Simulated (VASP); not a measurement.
Set up this calculation in VASP 6.6.1, as the native input.

```yaml
Task: relaxation of cell and atoms
Functional: PBE
Potentials_or_basis: VASP PAW PBE potentials, release 64 (C, Al, Ti_sv, Ta_pv, W_sv)
Cutoff: 600 eV
k_mesh: 3 × 3 × 3
Occupations: gaussian, width 0.1 eV
Spin: no spin polarisation
Dipole_correction: no
Further_INCAR_settings: LREAL = Auto; ALGO = Normal; EDIFF = 1e-06; ISYM = 0; IBRION = 2; EDIFFG = -0.04; NSW = 70; ISIF = 3
```

The structure of TaTiAlWC4 lies in POSCAR:

```
TaTiAlWC4
1.0
   -4.3640500000      4.3640500000      0.0000000000
   -4.3640500000      0.0000000000      4.3640500000
    0.0000000000      4.3640500000      4.3640500000
C Al Ti Ta W
8 2 2 2 2
Direct
    0.7555572940      0.7453506702      0.7477613416
    0.2534755025      0.7493289689      0.7560251169
    0.7500360952      0.2548730593      0.7483100023
    0.7489003643      0.7575929178      0.2503639449
    0.2527077024      0.2512818875      0.7516779901
    0.2511235677      0.7602420969      0.2408377217
    0.7484222436      0.2544992359      0.2490113636
    0.2529984898      0.2524436541      0.2475704629
    0.9991861690      0.9959881354      0.5023389675
    0.5006882102      0.4967685097      0.4991216095
    0.5023757215      0.4977662952      0.9989629014
    0.9971693652      0.5019515104      0.5059656177
    0.5056148432      0.0004987908      0.9954698113
    0.5031147073      0.0046941509      0.4947401679
    0.9957704571      0.0025236768      0.9996999854
    0.9985988708      0.5091757507      0.9969793164
```

The input as run:

INCAR

```
SYSTEM = TaTiAlWC4
  PREC = Accurate
  ENCUT = 600
  EDIFF = 1E-6
  ISMEAR = 0
  SIGMA = 0.1
  LREAL = Auto
  LASPH = .True.
  NELM = 60
  ALGO = Normal
  ISIF = 3
  LWAVE = .False.
  LCHARG = .False.
  GGA = PE
  IBRION = 2
  NSW = 70
  EDIFFG = -0.04
  ISYM = 0
```

KPOINTS

```
Automatic mesh
0
Gamma
  3 3 3
  0 0 0
```

Potentials or basis: VASP PAW PBE potentials, release 64 (C, Al, Ti_sv, Ta_pv, W_sv).

Run with:

```bash
$ cat potpaw_PBE.64/C/POTCAR potpaw_PBE.64/Al/POTCAR potpaw_PBE.64/Ti_sv/POTCAR potpaw_PBE.64/Ta_pv/POTCAR potpaw_PBE.64/W_sv/POTCAR > POTCAR
$ mpirun -np 1 vasp_std > vasp.out
```

Results of the run:

```json
{
 "Relaxed volume": "10.37 Å³/atom",
 "Relaxed cell": "a = 6.153 Å, b = 6.151 Å, c = 6.172 Å, α = 60.33°, β = 60.29°, γ = 59.99°",
 "Space group after relaxing (to 0.1 Å)": "P-1 (No. 2)",
 "Energy gained by relaxing": "16.5 meV/atom",
 "Ionic steps": "9",
 "Pressure after relaxing": "0.0 GPa",
 "Largest force after relaxing": "0.039 eV/Å",
 "Band gap on the k mesh": "zero (bands 56 and 57 overlap by 0.87 eV)"
}
```

Caveat: the k points lie up to 0.42 Å⁻¹ apart in the final cell, too coarse for converged energies and pressures of a metal; spin-orbit coupling is left out, which moves the levels of the heavy elements.

It took 58 min on 1 thread of Intel Xeon 8259CL, on a shared host, peak memory 0.46 GiB.
